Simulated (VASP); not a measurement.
# Mo (I4/mmm) in VASP: notebook

Runs on Mo. Level: LDA. Tasks: single point.

All numbers are computed with VASP 6.6.1; they aren't measurements. Logs are shortened: lines on timing, memory, paths and dates and some standing lists are left out, and cuts for length are marked.

### Step 1. The cell of the first run

The structure is tetragonal, space group I4/mmm (No. 139). Conventional cell: a = 3.142 Å, b = 3.142 Å, c = 2.891 Å, α = 90.00°, β = 90.00°, γ = 90.00°. Within 3.5 Å of Mo (site symmetry 4/mmm) lie 14 Mo at 2.65 to 3.14 Å.

### Step 2. Single point, LDA (strain +0.000 along x and y, -0.080 along z)

Input file INCAR:

```
SYSTEM = Mo
  ALGO = Normal
  EDIFF = 1E-6
  ENCUT = 500
  GGA = CA
  GGA_COMPAT = .FALSE.
  ISIF = 2
  ISMEAR = 0
  LASPH = .TRUE.
  LCHARG = .FALSE.
  LREAL = .FALSE.
  LWAVE = .FALSE.
  NBANDS = 13
  NELM = 120
  PREC = Accurate
  SIGMA = 0.15
```

Input file KPOINTS:

```
k-points
0
G
  22 22 22
  0 0 0
```

Input file POSCAR:

```
Mo
1.0
   -1.5710000000      1.5710000000      1.4453200000
    1.5710000000     -1.5710000000      1.4453200000
    1.5710000000      1.5710000000     -1.4453200000
Mo
1
Direct
    0.0000000000      0.0000000000      0.0000000000
```

Potentials or basis: VASP PAW LDA potentials, release 64 (Mo_sv).

Run with:

```bash
$ cat potpaw_LDA.64/Mo_sv/POTCAR > POTCAR
$ mpirun -np 1 vasp_std > vasp.out
```

OUTCAR:

```text
SYSTEM = Mo
   EDIFF = 1E-6
   ENCUT = 500
   GGA = CA
   ISIF = 2
   ISMEAR = 0
   LASPH = .TRUE.
   LREAL = .FALSE.
   NELM = 120
   PREC = Accurate

 ion  position               nearest neighbor table
   1  0.000  0.000  0.000-

  LATTYP: Found a body centered tetragonal cell.
 ALAT       =     3.1420000000
 C/A-ratio  =     0.9200000000

  Lattice vectors:

 A1 = (  -1.5710000000,   1.5710000000,   1.4453200000)
 A2 = (   1.5710000000,  -1.5710000000,   1.4453200000)
 A3 = (   1.5710000000,   1.5710000000,  -1.4453200000)

Analysis of symmetry for initial positions (statically):
=====================================================================
 Subroutine PRICEL returns:
 Original cell was already a primitive cell.

 Routine SETGRP: Setting up the symmetry group for a
 body centered tetragonal supercell.

 Subroutine GETGRP returns: Found 16 space group operations
 (whereof 16 operations were pure point group operations)
 out of a pool of 16 trial point group operations.

The static configuration has the point symmetry D_4h.

Analysis of symmetry for dynamics (positions and initial velocities):
=====================================================================
 Subroutine PRICEL returns:
 Original cell was already a primitive cell.

 Routine SETGRP: Setting up the symmetry group for a
 body centered tetragonal supercell.

 Subroutine GETGRP returns: Found 16 space group operations
 (whereof 16 operations were pure point group operations)
 out of a pool of 16 trial point group operations.

The dynamic configuration has the point symmetry D_4h.

 Subroutine INISYM returns: Found 16 space group operations
 (whereof 16 operations are pure point group operations),
 and found     1 'primitive' translations

----------------------------------------------------------------------------------------

                                     Primitive cell

  volume of cell :      14.2684

  direct lattice vectors                    reciprocal lattice vectors
    -1.571000000  1.571000000  1.445320000     0.000000000  0.318268619  0.345944151
     1.571000000 -1.571000000  1.445320000     0.318268619  0.000000000  0.345944151
     1.571000000  1.571000000 -1.445320000     0.318268619  0.318268619  0.000000000

  length of vectors
     2.650477674  2.650477674  2.650477674     0.470076876  0.470076876  0.450099797

  position of ions in fractional coordinates (direct lattice)
     0.000000000  0.000000000  0.000000000

  ion indices of the primitive-cell ions
[... 74 lines left out ...]
   EDIFF  = 0.1E-05   stopping-criterion for ELM
   LREAL  =      F    real-space projection
[... 7 lines left out ...]
   TEBEG  =    0.0;   TEEND  =   0.0 temperature during run
   PSTRESS=    0.0 pullay stress
   NELECT =      14.0000    total number of electrons
   NUPDOWN=      -1.0000    fix difference up-down
   EMIN   =  10.00;   EMAX   =-10.00  energy-range for DOS
   EFERMI =   0.00;   METHOD = LEGACY
   ISMEAR =     0;   SIGMA  =   0.15  broadening in eV -4-tet -1-fermi 0-gaus
   EFERMI_NEDOS =   21; number of points for ismear=-14 and -15
   IALGO  =     38    algorithm
   IMIX   =      4    mixing-type and parameters
     AMIX     =   0.40;   BMIX     =  1.00
     AMIX_MAG =   1.60;   BMIX_MAG =  1.00
  volume/ion in A,a.u.               =      14.27        96.29
  Fermi-wavevector in a.u.,A,eV,Ry     =   1.626767  3.074144 36.006067  2.646371
  Thomas-Fermi vector in A             =   2.719672
   LORBIT       =      0    0 simple, 1 ext, 2 COOP (PROOUT), +10 PAW based schemes
   GGA     = CA    functional components
   LHFCALC =     F    Hartree Fock is set to
   AEXX    =    0.0000 exact exchange contribution
   IVDW    =     0    specifies the selected vdW correction
   LEPSILON=     F    determine dielectric tensor
   LRPA    =     F    only Hartree local field effects (RPA)
 non-spin polarized calculation
 Gauss-broadening in eV      SIGMA  =   0.15
  energy-cutoff  :      500.00
  volume of cell :       14.27
 maximum number of plane-waves:       376
   NGX =  9   NGY =  9   NGZ =  9

 number of electron      14.0000002 magnetization

 Free energy of the ion-electron system (eV)
  ---------------------------------------------------
  ext. energy  EPLUGINS =         0.00000000
  ---------------------------------------------------
  free energy    TOTEN  =       -12.00799371 eV

  energy without entropy =      -12.00070681  energy(sigma->0) =      -12.00435026

 E-fermi :  13.9952     XC(G=0): -14.1172

 val. band max:       13.9939402474   @ k =  -0.3182  -0.3182   0.2727
 cond. band min:      13.9975436089   @ k =  -0.2727   0.3636   0.1364
 fundamental gap:      0.0036033615
 Fermi energy:        13.9952049553

 k-point     1 :       0.0000    0.0000    0.0000
  band No.  band energies     occupation
      1     -46.9630      2.00000
      2     -20.1731      2.00000
      3     -20.1731      2.00000
      4     -20.1138      2.00000
      5       6.5092      2.00000
      6      11.7562      2.00000
      7      12.8916      2.00000
      8      12.8916      2.00000
      9      14.9764      0.00000
     10      16.4597      0.00000
     11      28.4506      0.00000
     12      28.4506      0.00000
     13      30.2204      0.00000
[... 354 lines left out ...]
  band No.  band energies     occupation
      1     -46.5751      2.00000
      2     -21.9366      2.00000
      3     -20.7720      2.00000
      4     -20.2475      2.00000
      5       8.2235      2.00000
      6       9.9191      2.00000
      7      15.3483      0.00000
      8      15.8838      0.00000
      9      17.2223      0.00000
     10      19.1219      0.00000
     11      26.4607      0.00000
     12      28.2257      0.00000
     13      32.4063      0.00000

 [... further k-points ...]

------------------------ aborting loop because EDIFF is reached ----------------------------------------

  FORCE on cell =-STRESS in cart. coord.  units (eV):
  Direction    XX          YY          ZZ          XY          YZ          ZX
  --------------------------------------------------------------------------------------
  -------------------------------------------------------------------------------------
  Total        0.9012657      0.9012657      3.5673830      0.0000000      0.0000000      0.0000000
  in kB      101.2015194    101.2015194    400.5750995      0.0000000      0.0000000      0.0000000
  external PRESSURE =     200.9927128 kB  Pullay stress =       0.0000000 kB

 VOLUME and BASIS-vectors are now :
 -----------------------------------------------------------------------------
  energy-cutoff  :      500.00
  volume of cell :       14.27
      direct lattice vectors                 reciprocal lattice vectors
    -1.571000000  1.571000000  1.445320000     0.000000000  0.318268619  0.345944151
     1.571000000 -1.571000000  1.445320000     0.318268619  0.000000000  0.345944151
     1.571000000  1.571000000 -1.445320000     0.318268619  0.318268619  0.000000000

 POSITION                                       TOTAL-FORCE (eV/Angst)
 -----------------------------------------------------------------------------------
      0.00000      0.00000      0.00000         0.000000      0.000000      0.000000
 -----------------------------------------------------------------------------------
    total drift:                                0.000000      0.000000      0.000000

  FREE ENERGIE OF THE ION-ELECTRON SYSTEM (eV)
  ---------------------------------------------------
  free  energy   TOTEN  =       -12.0079937119 eV

  energy  without entropy=      -12.0007068125  energy(sigma->0) =      -12.00435026
```

OSZICAR:

```text
N       E                     dE             d eps       ncg     rms          rms(c)
DAV:   1     0.930133084958E+02    0.93013E+02   -0.77615E+03 21968   0.109E+03
DAV:   2    -0.114925545082E+02   -0.10451E+03   -0.10067E+03 24144   0.318E+02
DAV:   3    -0.126569199256E+02   -0.11644E+01   -0.11610E+01 24374   0.344E+01
DAV:   4    -0.126596923245E+02   -0.27724E-02   -0.27723E-02 24309   0.198E+00
DAV:   5    -0.126597100511E+02   -0.17727E-04   -0.17727E-04 24829   0.143E-01    0.191E+01
DAV:   6    -0.121054327649E+02    0.55428E+00   -0.61863E-01 22454   0.102E+01    0.572E+00
DAV:   7    -0.120142693720E+02    0.91163E-01   -0.13316E-01 24124   0.441E+00    0.789E-01
DAV:   8    -0.120079885218E+02    0.62809E-02   -0.46319E-03 22339   0.863E-01    0.186E-01
DAV:   9    -0.120079825763E+02    0.59455E-05   -0.12060E-04 25861   0.132E-01    0.734E-02
DAV:  10    -0.120079936121E+02   -0.11036E-04   -0.78568E-06 23014   0.338E-02    0.796E-03
DAV:  11    -0.120079937119E+02   -0.99780E-07   -0.13645E-07 12392   0.474E-03
   1 F= -.12007994E+02 E0= -.12004350E+02  d E =-.728690E-02
```

stdout:

```text
POSCAR found type information on POSCAR Mo
 POSCAR found :  1 types and       1 ions
 scaLAPACK will be used
 LDA part: xc-table for (Slater(with rela. corr.)+CA(PZ))
 , standard interpolation
 POSCAR, INCAR and KPOINTS ok, starting setup
 FFT: planning ... GRIDC
 FFT: planning ... GRID_SOFT
 FFT: planning ... GRID
 WAVECAR not read
 entering main loop
```

It took 99 s on 1 thread of Intel Xeon 8481C, shared host; peak memory 0.24 GiB.

Results:

```
Free energy            : -12.0080 eV
Pressure               : 20.1 GPa
Band gap on the k mesh : zero (bands 7 and 8 overlap by 5.86 eV)
```

Levels at points of the mesh, in eV from the Fermi level:
| k point | band 4 | band 5 | band 6 | band 7 | band 8 | band 9 | band 10 | band 11 |
| --- | --- | --- | --- | --- | --- | --- | --- | --- |
| (0.00, 0.00, 0.00) | -34.11 | -7.49 | -2.24 | -1.10 | -1.10 | 0.98 | 2.46 | 14.46 |
| (0.50, 0.00, 0.00) | -34.24 | -5.95 | -4.21 | 1.85 | 2.38 | 3.38 | 5.45 | 12.12 |
| (0.50, 0.50, 0.00) | -34.12 | -5.78 | -3.03 | 0.93 | 1.61 | 2.14 | 5.31 | 12.34 |
| (0.50, 0.50, 0.50) | -35.18 | -6.31 | -6.07 | 4.48 | 4.48 | 4.82 | 9.09 | 9.09 |

Caveat: the cell differs from its parent crystal (strain +0.000 along x and y, -0.080 along z); the stress differs along the axes, from 10 to 40 GPa.

### Step 3. Single point, LDA (strain -0.080 along x and y, +0.040 along z)

Input file INCAR:

```
PREC = Accurate
ENCUT = 500
EDIFF = 1E-6
ISMEAR = 0
SIGMA = 0.15
LREAL = False
LASPH = True
NELM = 120
ALGO = Normal
ISIF = 2
LWAVE = False
LCHARG = True
LELF = True
LVHAR = True
NBANDS = 13
GGA_COMPAT = False
```

Input file KPOINTS:

```
regular mesh
0
Gamma
  22 22 22
```

Input file POSCAR:

```
Mo
1.0
   -1.4453200000      1.4453200000      1.6338400000
    1.4453200000     -1.4453200000      1.6338400000
    1.4453200000      1.4453200000     -1.6338400000
Mo
1
Direct
    0.0000000000      0.0000000000      0.0000000000
```

Potentials or basis: VASP PAW LDA potentials, release 64 (Mo_sv).

Run with:

```bash
$ cat potpaw_LDA.64/Mo_sv/POTCAR > POTCAR
$ mpirun -np 1 vasp_std > vasp.out
```

OUTCAR:

```text
PREC = Accurate
   ENCUT = 500
   EDIFF = 1E-6
   ISMEAR = 0
   LREAL = False
   LASPH = True
   NELM = 120
   ISIF = 2

 ion  position               nearest neighbor table
   1  0.000  0.000  0.000-

  LATTYP: Found a body centered tetragonal cell.
 ALAT       =     2.8906400000
 C/A-ratio  =     1.1304347826

  Lattice vectors:

 A1 = (  -1.4453200000,   1.4453200000,   1.6338400000)
 A2 = (   1.4453200000,  -1.4453200000,   1.6338400000)
 A3 = (   1.4453200000,   1.4453200000,  -1.6338400000)

[... 562 lines left out ...]

 [... further k-points ...]

------------------------ aborting loop because EDIFF is reached ----------------------------------------

  FORCE on cell =-STRESS in cart. coord.  units (eV):
  Direction    XX          YY          ZZ          XY          YZ          ZX
  --------------------------------------------------------------------------------------
  -------------------------------------------------------------------------------------
  Total        4.3827504      4.3827504      1.0708070      0.0000000     -0.0000000     -0.0000000
  in kB      514.3512260    514.3512260    125.6678662      0.0000000     -0.0000000     -0.0000000
  external PRESSURE =     384.7901061 kB  Pullay stress =       0.0000000 kB

 VOLUME and BASIS-vectors are now :
 -----------------------------------------------------------------------------
  energy-cutoff  :      500.00
  volume of cell :       13.65
      direct lattice vectors                 reciprocal lattice vectors
    -1.445320000  1.445320000  1.633840000     0.000000000  0.345944151  0.306027518
     1.445320000 -1.445320000  1.633840000     0.345944151  0.000000000  0.306027518
     1.445320000  1.445320000 -1.633840000     0.345944151  0.345944151  0.000000000

 POSITION                                       TOTAL-FORCE (eV/Angst)
 -----------------------------------------------------------------------------------
      0.00000      0.00000      0.00000         0.000000      0.000000      0.000000
 -----------------------------------------------------------------------------------
    total drift:                                0.000000     -0.000000      0.000000

  FREE ENERGIE OF THE ION-ELECTRON SYSTEM (eV)
  ---------------------------------------------------
  free  energy   TOTEN  =       -11.8238683246 eV

  energy  without entropy=      -11.8151496242  energy(sigma->0) =      -11.81950897
```

OSZICAR:

```text
N       E                     dE             d eps       ncg     rms          rms(c)
DAV:   1     0.933296434720E+02    0.93330E+02   -0.77623E+03 21808   0.110E+03
DAV:   2    -0.112757625109E+02   -0.10461E+03   -0.10060E+03 24029   0.319E+02
DAV:   3    -0.124262194789E+02   -0.11505E+01   -0.11477E+01 24434   0.345E+01
DAV:   4    -0.124289485628E+02   -0.27291E-02   -0.27290E-02 24259   0.197E+00
DAV:   5    -0.124289656082E+02   -0.17045E-04   -0.17046E-04 24779   0.141E-01    0.211E+01
DAV:   6    -0.119188584769E+02    0.51011E+00   -0.55451E-01 22414   0.971E+00    0.689E+00
DAV:   7    -0.118294616289E+02    0.89397E-01   -0.13364E-01 24024   0.446E+00    0.742E-01
DAV:   8    -0.118238557554E+02    0.56059E-02   -0.46175E-03 22299   0.877E-01    0.142E-01
DAV:   9    -0.118238570637E+02   -0.13083E-05   -0.10352E-04 25879   0.121E-01    0.646E-02
DAV:  10    -0.118238683326E+02   -0.11269E-04   -0.78302E-06 22954   0.340E-02    0.273E-03
DAV:  11    -0.118238683246E+02    0.80299E-08   -0.13625E-07 11957   0.496E-03
   1 F= -.11823868E+02 E0= -.11819509E+02  d E =-.871870E-02
```

stdout:

```text
POSCAR found type information on POSCAR Mo
 POSCAR found :  1 types and       1 ions
 scaLAPACK will be used
 LDA part: xc-table for (Slater(with rela. corr.)+CA(PZ))
 , standard interpolation
 POSCAR, INCAR and KPOINTS ok, starting setup
 FFT: planning ... GRIDC
 FFT: planning ... GRID_SOFT
 FFT: planning ... GRID
 WAVECAR not read
 entering main loop
```

It took 2.2 min on 1 thread of Intel Xeon 8481C, shared host; peak memory 0.23 GiB.

Results:

```
Free energy            : -11.8239 eV
Pressure               : 38.5 GPa
Band gap on the k mesh : zero (bands 7 and 8 overlap by 5.81 eV)
```

Stress tensor (GPa, compression positive):
```
51.44  0.00  0.00
 0.00 51.44  0.00
 0.00  0.00 12.57
```

Levels at points of the mesh, in eV from the Fermi level:
```tsv
k point	band 3	band 4	band 5	band 6	band 7	band 8	band 9	band 10	band 11	band 12
(0.00, 0.00, 0.00)	-34.02	-34.02	-7.59	-1.99	-1.99	-0.48	0.70	2.67	13.58	16.02
(0.50, 0.00, 0.00)	-34.59	-34.05	-6.08	-3.43	0.59	2.03	3.20	5.52	12.30	13.53
(0.50, 0.50, 0.00)	-34.81	-34.24	-6.39	-5.09	3.13	3.35	3.55	6.00	12.31	14.86
(0.50, 0.50, 0.50)	-35.27	-35.27	-6.73	-6.37	4.55	5.07	5.07	8.17	11.28	11.28
```

Caveat: the cell differs from its parent crystal (strain -0.080 along x and y, +0.040 along z); the stress differs along the axes, from 13 to 51 GPa.

### Step 4. Single point, LDA (strain -0.080 along x and y, +0.080 along z)

Input file INCAR:

```
SYSTEM = Mo
ALGO = Normal
EDIFF = 1E-6
ENCUT = 500
GGA_COMPAT = .FALSE.
ISIF = 2
ISMEAR = 0
LASPH = .TRUE.
LCHARG = .FALSE.
LREAL = .FALSE.
LWAVE = .FALSE.
NBANDS = 13
NELM = 120
PREC = Accurate
SIGMA = 0.15
```

Input file KPOINTS:

```
k-points
0
G
  22 22 22
  0 0 0
```

Input file POSCAR:

```
Mo
1.0
   -1.4453200000      1.4453200000      1.6966800000
    1.4453200000     -1.4453200000      1.6966800000
    1.4453200000      1.4453200000     -1.6966800000
Mo
1
Direct
    0.0000000000      0.0000000000      0.0000000000
```

Run with:

```bash
$ cat potpaw_LDA.64/Mo_sv/POTCAR > POTCAR
$ mpirun -np 1 vasp_std > vasp.out
```

It took 100 s on 1 thread of Intel Xeon 8481C, shared host; peak memory 0.24 GiB.

It converged, with:

```
Free energy            : -11.8411 eV
Pressure               : 24.1 GPa
Band gap on the k mesh : zero (bands 7 and 8 overlap by 5.59 eV)
```

Stress tensor (GPa, compression positive):
```
36.53  0.00  0.00
 0.00 36.53  0.00
 0.00  0.00 -0.81
```

Levels at points of the mesh, in eV from the Fermi level:
```tsv
k point	band 4	band 5	band 6	band 7	band 8	band 9	band 10	band 11
(0.00, 0.00, 0.00)	-34.04	-7.45	-1.84	-1.84	-0.03	0.39	2.68	13.35
(0.50, 0.00, 0.00)	-34.09	-5.75	-2.96	0.19	1.83	3.30	5.15	12.37
(0.50, 0.50, 0.00)	-34.31	-6.10	-4.98	3.19	3.55	3.67	5.74	12.30
(0.50, 0.50, 0.50)	-35.11	-6.36	-5.91	4.31	4.94	4.94	7.28	11.33
```

Caveat: the cell differs from its parent crystal (strain -0.080 along x and y, +0.080 along z); the stress differs along the axes, from -1 to 37 GPa.

### Step 5. The runs side by side

| cell | gap on the mesh (eV) | pressure (GPa) |
| --- | --- | --- |
| a = 2.650 Å, angles 107.3, 107.3, 113.9°, 1 atom | none | 20.1 |
| a = 2.617 Å, angles 112.9, 112.9, 102.7°, 1 atom | none | 38.5 |
| a = 2.656 Å, angles 114.1, 114.1, 100.6°, 1 atom | none | 24.1 |

Alike in all rows: task single point; level LDA; potentials or basis VASP PAW LDA potentials, release 64 (Mo_sv); no spin polarisation; k mesh 22 × 22 × 22; cutoff (eV) 500; smearing gaussian 0.15 eV.

Caveats: the stress differs along the axes, from 10 to 40 GPa (at least some runs); the stress differs along the axes, from 13 to 51 GPa (at least some runs); the stress differs along the axes, from -1 to 37 GPa (at least some runs).

Total energies depend on the potentials used, so only differences within one code and one set of settings carry meaning.
